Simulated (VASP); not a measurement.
# Al3InSb4 (I-42m) in VASP: relaxation of cell and atoms with PBE

Aim: the relaxation of cell and atoms of Al3InSb4 with PBE.

All numbers are computed with VASP 6.6.1; they aren't measurements. Logs are shortened: lines on timing, memory, paths and dates and some standing lists are left out, and cuts for length are marked.

**1. The cell of the first run**

It takes space group I-42m (No. 121, tetragonal). The conventional cell has a = 6.320 Å, b = 6.320 Å, c = 12.622 Å, α = 90.00°, β = 90.00°, γ = 90.00°. Within 3.5 Å of Al (site symmetry -42m) lie 4 Sb at 2.69 Å. Within 3.6 Å of Al (site symmetry -4) lie 4 Sb at 2.71 Å. Within 3.8 Å of In (site symmetry -42m) lie 4 Sb at 2.85 Å. Sb (site symmetry m) has 3 Al at 2.69 to 2.71 Å and 1 In at 2.85 Å within 3.5 Å.

**2. Relaxation of cell and atoms, PBE**

INCAR

```
SYSTEM = Al3InSb4
ALGO = Normal ; EDIFF = 1E-6
EDIFFG = -0.01 ; ENCUT = 600
GGA = PE ; IBRION = 2
ISIF = 3 ; ISMEAR = 0
LASPH = .TRUE. ; LCHARG = .FALSE.
LREAL = .FALSE. ; LWAVE = .FALSE.
NELM = 80 ; NSW = 100
PREC = Accurate ; SIGMA = 0.02
```

KPOINTS

```
k-points
0
G
  6 6 6
  0 0 0
```

POSCAR

```
Al3InSb4
1.0
   -3.1597816013      3.1597816013      6.3110044543
    3.1597816013     -3.1597816013      6.3110044543
    3.1597816013      3.1597816013     -6.3110044543
Al In Sb
3 1 4
Direct
    0.5000000000      0.5000000000      0.0000000000
    0.2500000000      0.7500000000      0.5000000000
    0.7500000000      0.2500000000      0.5000000000
    0.0000000000      0.0000000000      0.0000000000
    0.8684699581      0.8684699581      0.4781497349
    0.3903202232      0.3903202232      0.5218502651
    0.1315300419      0.6096797768      0.0000000000
    0.6096797768      0.1315300419      0.0000000000
```

Potentials or basis: VASP PAW PBE potentials, release 64 (Al, In_d, Sb).

On the command line:

```console
cat potpaw_PBE.64/Al/POTCAR potpaw_PBE.64/In_d/POTCAR potpaw_PBE.64/Sb/POTCAR > POTCAR
mpirun -np 1 vasp_std > vasp.out
```

OUTCAR:

```text
SYSTEM = Al3InSb4
   EDIFF = 1E-6
   EDIFFG = -0.01
   ENCUT = 600
   GGA = PE
   IBRION = 2
   ISIF = 3
   ISMEAR = 0
   LASPH = .TRUE.
   LREAL = .FALSE.
   NELM = 80
   NSW = 100
   PREC = Accurate

 ion  position               nearest neighbor table
   1  0.500  0.500  0.000-   5 2.69   6 2.69   7 2.69   8 2.69
   2  0.250  0.750  0.500-   5 2.71   7 2.71   8 2.71   6 2.71
   3  0.750  0.250  0.500-   5 2.71   8 2.71   7 2.71   6 2.71
   4  0.000  0.000  0.000-   6 2.85   7 2.85   8 2.85   5 2.85
   5  0.868  0.868  0.478-   1 2.69   2 2.71   3 2.71   4 2.85
   6  0.390  0.390  0.522-   1 2.69   2 2.71   3 2.71   4 2.85
   7  0.132  0.610  0.000-   1 2.69   2 2.71   3 2.71   4 2.85
   8  0.610  0.132  0.000-   1 2.69   3 2.71   2 2.71   4 2.85

  LATTYP: Found a body centered tetragonal cell.
 ALAT       =     6.3195632026
 C/A-ratio  =     1.9972913481

  Lattice vectors:

 A1 = (  -3.1597816013,   3.1597816013,   6.3110044543)
 A2 = (   3.1597816013,  -3.1597816013,   6.3110044543)
 A3 = (   3.1597816013,   3.1597816013,  -6.3110044543)

Analysis of symmetry for initial positions (statically):
=====================================================================
 Subroutine PRICEL returns:
 Original cell was already a primitive cell.

 Routine SETGRP: Setting up the symmetry group for a
 body centered tetragonal supercell.

 Subroutine GETGRP returns: Found  8 space group operations
 (whereof  8 operations were pure point group operations)
 out of a pool of 16 trial point group operations.

The static configuration has the point symmetry D_2d.

Analysis of symmetry for dynamics (positions and initial velocities):
=====================================================================
 Subroutine PRICEL returns:
 Original cell was already a primitive cell.

 Routine SETGRP: Setting up the symmetry group for a
 body centered tetragonal supercell.

 Subroutine GETGRP returns: Found  8 space group operations
 (whereof  8 operations were pure point group operations)
 out of a pool of 16 trial point group operations.

The dynamic configuration has the point symmetry D_2d.

 Subroutine INISYM returns: Found  8 space group operations
 (whereof  8 operations are pure point group operations),
 and found     1 'primitive' translations

----------------------------------------------------------------------------------------

                                     Primitive cell

  volume of cell :     252.0418

  direct lattice vectors                    reciprocal lattice vectors
    -3.159781601  3.159781601  6.311004454     0.000000000  0.158238785  0.079226691
     3.159781601 -3.159781601  6.311004454     0.158238785  0.000000000  0.079226691
     3.159781601  3.159781601 -6.311004454     0.158238785  0.158238785  0.000000000

  length of vectors
     7.732866012  7.732866012  7.732866012     0.176964351  0.176964351  0.223783435

  position of ions in fractional coordinates (direct lattice)
     0.500000000  0.500000000  0.000000000
     0.250000000  0.750000000  0.500000000
     0.750000000  0.250000000  0.500000000
     0.000000000  0.000000000  0.000000000
     0.868469958  0.868469958  0.478149735
     0.390320223  0.390320223  0.521850265
     0.131530042  0.609679777  0.000000000
     0.609679777  0.131530042  0.000000000

  ion indices of the primitive-cell ions
   primitive index   ion index
                 1           1
                 2           2
                 3           3
                 4           4
                 5           5
                 6           6
                 7           7
                 8           8

----------------------------------------------------------------------------------------

 KPOINTS: k-points

Automatic generation of k-mesh.
 Grid dimensions read from file:
 generate k-points for:    6    6    6

 Generating k-lattice:

  Cartesian coordinates                     Fractional coordinates (reciprocal lattice)
     0.000000000  0.026373131  0.013204449     0.166666667  0.000000000  0.000000000
     0.026373131  0.000000000  0.013204449     0.000000000  0.166666667  0.000000000
     0.026373131  0.026373131  0.000000000     0.000000000  0.000000000  0.166666667

  Length of vectors
     0.029494058  0.029494058  0.037297239

  Shift w.r.t. Gamma in fractional coordinates (k-lattice)
     0.000000000  0.000000000  0.000000000

 Subroutine IBZKPT returns following result:
 ===========================================

 Found     30 irreducible k-points:

 Following reciprocal coordinates:
            Coordinates               Weight
  0.000000  0.000000  0.000000      1.000000
  0.166667  0.000000 -0.000000      8.000000
  0.333333 -0.000000  0.000000      8.000000
  0.500000  0.000000 -0.000000      4.000000
  0.166667  0.166667 -0.000000      8.000000
  0.333333  0.166667 -0.000000     16.000000
[... 16 lines left out ...]
 -0.333333 -0.333333  0.166667      8.000000
 -0.166667 -0.333333  0.166667      8.000000
 [... further k-points ...]
   k-points           NKPTS =     30   k-points in BZ     NKDIM =     30   number of bands    NBANDS=     26
   number of dos      NEDOS =    301   number of ions     NIONS =      8
   total plane-waves  NPLWV = 262144
   dimension x,y,z NGX =    64 NGY =   64 NGZ =   64
   dimension x,y,z NGXF=   128 NGYF=  128 NGZF=  128
   ions per type =               3   1   4
   NGX,Y,Z   is equivalent  to a cutoff of  13.76, 13.76, 13.76 a.u.
   NGXF,Y,Z  is equivalent  to a cutoff of  27.52, 27.52, 27.52 a.u.
 SYSTEM =  Al3InSb4
   PREC   = accura    normal or accurate (medium, high low for compatibility)
   ISTART =      0    job   : 0-new  1-cont  2-samecut
   ICHARG =      2    charge: 1-file 2-atom 10-const
   ISPIN  =      1    spin polarized calculation?
   LNONCOLLINEAR =      F non collinear calculations
   LSORBIT =      F    spin-orbit coupling
   LASPH  =      T    aspherical Exc in radial PAW
   ENCUT  =  600.0 eV  44.10 Ry    6.64 a.u.  15.44 15.44 15.44*2*pi/ulx,y,z
   NELM   =     80;   NELMIN=  2; NELMDL= -5     # of ELM steps
   EDIFF  = 0.1E-05   stopping-criterion for ELM
   LREAL  =      F    real-space projection
   EDIFFG = -.1E-01   stopping-criterion for IOM
   NSW    =    100    number of steps for IOM
   IBRION =      2    ionic relax: 0-MD 1-quasi-New 2-CG
   NFREE  =      1    steps in history (QN), initial steepest desc. (CG)
   ISIF   =      3    stress and relaxation
   ISYM   =      2    0-nonsym 1-usesym 2-fastsym
   POTIM  = 0.5000    time-step for ionic-motion
   TEBEG  =    0.0;   TEEND  =   0.0 temperature during run
   PSTRESS=    0.0 pullay stress
   NELECT =      42.0000    total number of electrons
   NUPDOWN=      -1.0000    fix difference up-down
   EMIN   =  10.00;   EMAX   =-10.00  energy-range for DOS
   EFERMI =   0.00;   METHOD = LEGACY
   ISMEAR =     0;   SIGMA  =   0.02  broadening in eV -4-tet -1-fermi 0-gaus
   EFERMI_NEDOS =   21; number of points for ismear=-14 and -15
   IALGO  =     38    algorithm
   IMIX   =      4    mixing-type and parameters
     AMIX     =   0.40;   BMIX     =  1.00
     AMIX_MAG =   1.60;   BMIX_MAG =  1.00
  volume/ion in A,a.u.               =      31.51       212.61
  Fermi-wavevector in a.u.,A,eV,Ry     =   0.900880  1.702417 11.042287  0.811585
  Thomas-Fermi vector in A             =   2.023892
   LORBIT       =      0    0 simple, 1 ext, 2 COOP (PROOUT), +10 PAW based schemes
   GGA     = PE    functional components
   LHFCALC =     F    Hartree Fock is set to
   AEXX    =    0.0000 exact exchange contribution
   IVDW    =     0    specifies the selected vdW correction
   LEPSILON=     F    determine dielectric tensor
   LRPA    =     F    only Hartree local field effects (RPA)
 conjugate gradient relaxation of ions
 non-spin polarized calculation
 Gauss-broadening in eV      SIGMA  =   0.02
  energy-cutoff  :      600.00
  volume of cell :      252.04
 maximum number of plane-waves:      8457
 NGX is ok and might be reduce to    64

--------------------------------------- Ionic step        1  -------------------------------------------

 number of electron      42.0000000 magnetization

 Free energy of the ion-electron system (eV)
  ---------------------------------------------------
  ext. energy  EPLUGINS =         0.00000000
  ---------------------------------------------------
  free energy    TOTEN  =       -31.56826271 eV

  energy without entropy =      -31.56826271  energy(sigma->0) =      -31.56826271

------------------------ aborting loop because EDIFF is reached ----------------------------------------

  FORCE on cell =-STRESS in cart. coord.  units (eV):
  Direction    XX          YY          ZZ          XY          YZ          ZX
  --------------------------------------------------------------------------------------
  -------------------------------------------------------------------------------------
  Total        0.3101073      0.3101073      0.3387646      0.0000000      0.0000000      0.0000000
  in kB        1.9712874      1.9712874      2.1534558      0.0000000      0.0000000      0.0000000
  external PRESSURE =       2.0320102 kB  Pullay stress =       0.0000000 kB
[... 69 lines left out ...]
  energy  without entropy=      -31.5688723200  energy(sigma->0) =      -31.56887232

--------------------------------------- Ionic step        3  -------------------------------------------

 number of electron      42.0000001 magnetization

 Free energy of the ion-electron system (eV)
  ---------------------------------------------------
  ext. energy  EPLUGINS =         0.00000000
  ---------------------------------------------------
  free energy    TOTEN  =       -31.56894733 eV

  energy without entropy =      -31.56894733  energy(sigma->0) =      -31.56894733

 E-fermi :   4.5486     XC(G=0):  -8.4757

 val. band max:        4.4207571135   @ k =   0.0000   0.0000   0.0000
 cond. band min:       5.1976622999   @ k =   0.0000   0.0000   0.0000
 fundamental gap:      0.7769051864
 Fermi energy:         4.5486101761

 k-point     1 :       0.0000    0.0000    0.0000
  band No.  band energies     occupation
      1      -9.9005      2.00000
      2      -9.8979      2.00000
      3      -9.8979      2.00000
      4      -9.8318      2.00000
      5      -9.8292      2.00000
      6      -6.0186      2.00000
[... 685 lines left out ...]
     25       6.5696      0.00000
     26       6.7462      0.00000

 [... further k-points ...]

------------------------ aborting loop because EDIFF is reached ----------------------------------------

  FORCE on cell =-STRESS in cart. coord.  units (eV):
  Direction    XX          YY          ZZ          XY          YZ          ZX
  --------------------------------------------------------------------------------------
  -------------------------------------------------------------------------------------
  Total       -0.0100337     -0.0100337      0.0110710      0.0000000     -0.0000000      0.0000000
  in kB       -0.0635064     -0.0635064      0.0700717      0.0000000     -0.0000000      0.0000000
  external PRESSURE =      -0.0189804 kB  Pullay stress =       0.0000000 kB
[... 23 lines left out ...]
  FREE ENERGIE OF THE ION-ELECTRON SYSTEM (eV)
  ---------------------------------------------------
  free  energy   TOTEN  =       -31.5689473258 eV

  energy  without entropy=      -31.5689473258  energy(sigma->0) =      -31.56894733

 reached required accuracy - stopping structural energy minimisation
```

Wall time 8.1 min (1 thread of Intel Xeon 6975P-C (Granite Rapids), shared host); peak memory 0.76 GiB.

Results:

- Free energy: -31.5689 eV
- Relaxed volume: 31.64 Å³/atom
- Relaxed cell: a = 7.744 Å, b = 7.744 Å, c = 7.744 Å, α = 131.77°, β = 131.77°, γ = 70.60°
- Space group after relaxing (to 0.1 Å): I-42m (No. 121)
- Energy gained by relaxing: 0.1 meV/atom
- Ionic steps: 3
- Pressure after relaxing: 0.0 GPa
- Largest force after relaxing: 0.009 eV/Å
- Band gap on the k mesh: 0.78 eV

Forces on the atoms (eV/Å):
```
Al   0.000  0.000  0.000
Al   0.000  0.000  0.000
Al   0.000  0.000  0.000
In   0.000  0.000  0.000
Sb   0.005  0.005 -0.006
Sb  -0.005 -0.005 -0.006
Sb   0.005 -0.005  0.006
Sb  -0.005  0.005  0.006
```

The path:
| step | energy change (eV) | largest force (eV/Å) | pressure (GPa) | volume (Å³) |
| --- | --- | --- | --- | --- |
| 1 | 0.0000 | 0.0103 | 0.20 | 252.04 |
| 2 | -0.0006 | 0.0077 | -0.06 | 253.50 |
| 3 | -0.0007 | 0.0087 | 0.00 | 253.14 |

Final structure:
```
Al In Sb
1.0
    -3.16421    3.16421    6.32066
     3.16421   -3.16421    6.32066
     3.16421    3.16421   -6.32066
Al In Sb
3 1 4
Direct
  0.50000 0.50000 0.00000
  0.25000 0.75000 0.50000
  0.75000 0.25000 0.50000
  0.00000 0.00000 0.00000
  0.86849 0.86849 0.47822
  0.39027 0.39027 0.52178
  0.13151 0.60973 0.00000
  0.60973 0.13151 0.00000
```

Caveat: semilocal functionals underestimate gaps, and a narrow one can read as zero; spin-orbit coupling is left out, which moves the levels of the heavy elements. A k mesh can miss the band edges.
